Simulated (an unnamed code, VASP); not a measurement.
# Nb2Si2O in VASP and in the unnamed code

```
Nb Si O
1.0
     4.44000    0.00000    0.00000
     0.00000    4.44000    0.00000
     0.00000    0.00000    5.91006
Nb Si O
2 2 1
Direct
  0.00000 0.50000 0.50000
  0.50000 0.00000 0.50000
  0.00000 0.00000 0.00000
  0.00000 0.00000 0.50000
  0.50000 0.50000 0.50000
```

Alike in both runs: task relaxation of cell and atoms; functional PBE; k mesh 4 × 4 × 4; occupations gaussian, width 0.1 eV; no spin polarisation.

```csv
,VASP,unnamed code
version,VASP 6.6.1,unnamed code
potentials or method,"VASP PAW PBE potentials, release 64 (Nb_sv, Si, O), cutoff 600 eV","scalar-relativistic, plane waves, PAW"
valence electrons in the cell,40,40
```

VASP gave:

```
gap on the k mesh at the Fermi level, each at its own relaxed structure (eV) : none
relaxed volume (Å³/atom)                                                     : 19.27
relaxed cell length with the largest relative difference (Å)                 : 4.495
```

Problem. Which values does the unnamed code return?

Solution. gap on the k mesh at the Fermi level, each at its own relaxed structure (eV): none; relaxed volume (Å³/atom): 19.28; relaxed cell length with the largest relative difference (Å): 4.500.

A gap of «none» marks a metal or a gap that the smearing closes.

Noted on VASP's run: the volume moved by over 15 %.

How long it took:

- unnamed code: 22 s of wall time on 1 thread of an AMD EPYC 7R43 (Zen 3), started by `dft run input.yaml --threads 1 --pin off --max-ram 2560MiB --backend cpu --events-out ev --progress --plain --runs-dir out`.

Each time is that of a single run on a shared host, so it is rough. The unnamed code's time covers its whole relaxation, of 9 steps. The unnamed code was a development build. These times show the scale of the cost.
